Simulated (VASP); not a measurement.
# ReS2 in VASP: relaxation of the atoms with PBE+D3(BJ)

Aim: the relaxation of the atoms of ReS2 with PBE+D3(BJ).

Everything below comes from runs of VASP 6.6.1. Logs are shortened: lines on timing, memory, paths and dates and some standing lists are left out, and cuts for length are marked.

## Step 1: The cell of the first run

The cell holds a slab with vacuum, 3 atoms: a = 3.216 Å, b = 3.216 Å, c = 32.000 Å, α = 90.00°, β = 90.00°, γ = 120.00°.

## Step 2: Relaxation of the atoms, PBE+D3(BJ) (biaxial strain -0.020)

INCAR

```
SYSTEM = ReS2
PREC = Accurate
ENCUT = 520
EDIFF = 1E-7
ISMEAR = 0
SIGMA = 0.1
LREAL = .FALSE.
LASPH = .TRUE.
NELM = 120
ALGO = Normal
ISIF = 2
LWAVE = .FALSE.
LCHARG = .FALSE.
LDIPOL = .TRUE.
IDIPOL = 3
DIPOL = 0.5 0.5 0.500
GGA = PE
IVDW = 12
IBRION = 2
NSW = 60
EDIFFG = -0.01
GGA_COMPAT = .FALSE.
NELMIN = 4
NELMDL = -8
```

KPOINTS

```
regular mesh
0
G
  12 12 1
  0 0 0
```

POSCAR

```
ReS2
1.0
    3.2159627145      0.0000000000      0.0000000000
   -1.6079813573      2.7851054084      0.0000000000
    0.0000000000      0.0000000000     32.0000000000
Re S
1 2
Direct
    0.0000000000      0.0000000000      0.5000000000
    0.3333333333      0.6666666667      0.5453809908
    0.3333333333      0.6666666667      0.4546190092
```

Potentials or basis: VASP PAW PBE potentials, release 64 (Re, S).

Launch:

```sh
cat potpaw_PBE.64/Re/POTCAR potpaw_PBE.64/S/POTCAR > POTCAR
mpirun -np 1 vasp_std > vasp.out
```

OUTCAR:

```text
SYSTEM = ReS2
   PREC = Accurate
   ENCUT = 520
   EDIFF = 1E-7
   ISMEAR = 0
   LREAL = .FALSE.
   LASPH = .TRUE.
   NELM = 120
   ISIF = 2
   GGA = PE
   IVDW = 12
   IBRION = 2
   NSW = 60
   EDIFFG = -0.01
   NELMIN = 4
   NELMDL = -8
 IVDW          = 12

 ion  position               nearest neighbor table
   1  0.000  0.000  0.500-   2 2.36   3 2.36   2 2.36   3 2.36   2 2.36   3 2.36
   2  0.333  0.667  0.545-   1 2.36   1 2.36   1 2.36
   3  0.333  0.667  0.455-   1 2.36   1 2.36   1 2.36

  LATTYP: Found a hexagonal cell.
 ALAT       =     3.2159627145
 C/A-ratio  =     9.9503641183

  Lattice vectors:

 A1 = (   3.2159627145,   0.0000000000,   0.0000000000)
 A2 = (  -1.6079813573,   2.7851054084,   0.0000000000)
 A3 = (   0.0000000000,   0.0000000000,  32.0000000000)

Analysis of symmetry for initial positions (statically):
=====================================================================
 Subroutine PRICEL returns:
 Original cell was already a primitive cell.

 Routine SETGRP: Setting up the symmetry group for a
 hexagonal supercell.

 Subroutine GETGRP returns: Found 12 space group operations
 (whereof 12 operations were pure point group operations)
 out of a pool of 24 trial point group operations.

The static configuration has the point symmetry D_3h.

Analysis of symmetry for dynamics (positions and initial velocities):
=====================================================================
 Subroutine PRICEL returns:
 Original cell was already a primitive cell.

 Routine SETGRP: Setting up the symmetry group for a
 hexagonal supercell.

 Subroutine GETGRP returns: Found 12 space group operations
 (whereof 12 operations were pure point group operations)
 out of a pool of 24 trial point group operations.

The dynamic configuration has the point symmetry D_3h.

 Subroutine INISYM returns: Found 12 space group operations
 (whereof 12 operations are pure point group operations),
 and found     1 'primitive' translations

----------------------------------------------------------------------------------------

                                     Primitive cell

  volume of cell :     286.6174

  direct lattice vectors                    reciprocal lattice vectors
[... 105 lines left out ...]
  Fermi-wavevector in a.u.,A,eV,Ry     =   0.662560  1.252057  5.972762  0.438986
  Thomas-Fermi vector in A             =   1.735667
   LORBIT       =      0    0 simple, 1 ext, 2 COOP (PROOUT), +10 PAW based schemes
   GGA     = PE    functional components
   LHFCALC =     F    Hartree Fock is set to
   AEXX    =    0.0000 exact exchange contribution
   IVDW    =    12    specifies the selected vdW correction
   LEPSILON=     F    determine dielectric tensor
   LRPA    =     F    only Hartree local field effects (RPA)
 conjugate gradient relaxation of ions
 non-spin polarized calculation
 Gauss-broadening in eV      SIGMA  =   0.10
  energy-cutoff  :      520.00
  volume of cell :      286.62
 maximum number of plane-waves:      7818
 NGX is ok and might be reduce to    24
   NGX = 11   NGY = 11   NGZ =119

--------------------------------------- Ionic step        1  -------------------------------------------

 number of electron      19.0000002 magnetization

 Free energy of the ion-electron system (eV)
  ---------------------------------------------------
  ext. energy  EPLUGINS =         0.00000000
  ---------------------------------------------------
  free energy    TOTEN  =       -21.34167258 eV

  energy without entropy =      -21.32356384  energy(sigma->0) =      -21.33261821

------------------------ aborting loop because EDIFF is reached ----------------------------------------

 Edisp (eV)   -0.87513

 E8    (eV) :    -0.3884
[... 26 lines left out ...]
  FREE ENERGIE OF THE ION-ELECTRON SYSTEM (eV)
  ---------------------------------------------------
  free  energy   TOTEN  =       -22.2168036709 eV

  energy  without entropy=      -22.1986949327  energy(sigma->0) =      -22.20774930

 dipolmoment           0.000000      0.000000     -0.000000 electrons x Angstroem

--------------------------------------- Ionic step        2  -------------------------------------------

 number of electron      19.0000003 magnetization

------------------------ aborting loop because EDIFF is reached ----------------------------------------
[... 36 lines left out ...]
--------------------------------------- Ionic step        3  -------------------------------------------

 number of electron      19.0000003 magnetization

 dipolmoment           0.000000      0.000000      0.000000 electrons x Angstroem

 Free energy of the ion-electron system (eV)
  ---------------------------------------------------
  ext. energy  EPLUGINS =         0.00000000
  ---------------------------------------------------
  free energy    TOTEN  =       -21.37975131 eV

  energy without entropy =      -21.35477136  energy(sigma->0) =      -21.36726134

 E-fermi :  -1.7670     XC(G=0):  -2.3534

 val. band max:       -1.7958574497   @ k =   0.4167  -0.0000   0.0000
 cond. band min:      -1.7597988623   @ k =   0.2500   0.0833   0.0000
 fundamental gap:      0.0360585874
 Fermi energy:        -1.7670311576

 k-point     1 :       0.0000    0.0000    0.0000
  band No.  band energies     occupation
      1     -18.5192      2.00000
      2     -16.7382      2.00000
      3      -9.9721      2.00000
      4      -7.0636      2.00000
      5      -7.0636      2.00000
      6      -5.8668      2.00000
      7      -5.8668      2.00000
      8      -5.4497      2.00000
      9      -3.8181      2.00000
     10      -1.1495      0.00000
     11      -1.1495      0.00000
     12      -0.7544      0.00000
     13      -0.7544      0.00000
[... 276 lines left out ...]
      2     -15.8874      2.00000
      3      -9.5619      2.00000
      4      -9.1749      2.00000
      5      -8.2308      2.00000
      6      -7.7035      2.00000
      7      -6.9056      2.00000
      8      -5.9500      2.00000
      9      -4.0923      2.00000
     10      -2.7914      2.00000
     11      -0.4979      0.00000
     12      -0.2214      0.00000
     13       1.1622      0.00000

------------------------ aborting loop because EDIFF is reached ----------------------------------------

 vacuum level on the upper side and lower side of the slab       (xc-potential included)        -0.007        -0.007

 Edisp (eV)   -0.86651

 E8    (eV) :    -0.3845

  FORCE on cell =-STRESS in cart. coord.  units (eV):
  Direction    XX          YY          ZZ          XY          YZ          ZX
  --------------------------------------------------------------------------------------
  -------------------------------------------------------------------------------------
  Total       0.97040     0.97040    -0.04350    -0.00000     0.00000    -0.00000
  in kB       5.42447     5.42447    -0.24315    -0.00000     0.00000    -0.00000
  external pressure =        3.54 kB  Pullay stress =        0.00 kB
[... 18 lines left out ...]
  FREE ENERGIE OF THE ION-ELECTRON SYSTEM (eV)
  ---------------------------------------------------
  free  energy   TOTEN  =       -22.2462592112 eV

  energy  without entropy=      -22.2212792614  energy(sigma->0) =      -22.23376924

 reached required accuracy - stopping structural energy minimisation

 vacuum level on the upper side and lower side of the slab         2.100         2.100
```

CONTCAR:

```text
ReS2
   1.00000000000000
     3.2159627144999998    0.0000000000000000    0.0000000000000000
    -1.6079813572999999    2.7851054084000002    0.0000000000000000
     0.0000000000000000    0.0000000000000000   32.0000000000000000
  Re              S
     1     2
Direct
     0.0000000000000000    0.0000000000000000    0.5000000000000000
     0.3333333332999970    0.6666666667000030    0.5468094176978719
     0.3333333332999970    0.6666666667000030    0.4531905823021280

  0.00000000E+00  0.00000000E+00  0.00000000E+00
  0.00000000E+00  0.00000000E+00  0.00000000E+00
  0.00000000E+00  0.00000000E+00  0.00000000E+00
```

It took 6 min on 1 thread of AMD EPYC 7R43 (Zen 3), shared host; peak memory 0.39 GiB.

Results:

```
Free energy                  : -22.2463 eV
Energy gained by relaxing    : 9.8 meV/atom
Ionic steps                  : 3
Largest force after relaxing : 0.004 eV/Å
Band gap on the k mesh       : zero (an odd number of electrons rules out a gap without spin polarisation)
Dispersion energy per atom   : -0.289 eV
```

Forces on the atoms (eV/Å):
```
Re   0.000  0.000  0.000
S    0.000  0.000 -0.004
S    0.000  0.000  0.004
```

The path:
| step | energy change (eV) | largest force (eV/Å) | pressure (GPa) |
| --- | --- | --- | --- |
| 1 | 0.0000 | 0.6880 | 1.36 |
| 2 | -0.0275 | 0.1633 | 0.63 |
| 3 | -0.0295 | 0.0044 | 0.35 |

Final structure:
```
CELL_PARAMETERS angstrom
3.21596 0.00000 0.00000
-1.60798 2.78511 0.00000
0.00000 0.00000 32.00000
ATOMIC_POSITIONS crystal
Re 0.00000 0.00000 0.50000
S 0.33333 0.66667 0.54681
S 0.33333 0.66667 0.45319
```

Caveat: the cell differs from its parent crystal (biaxial strain -0.020); spin-orbit coupling is left out, which moves the levels of the heavy elements.
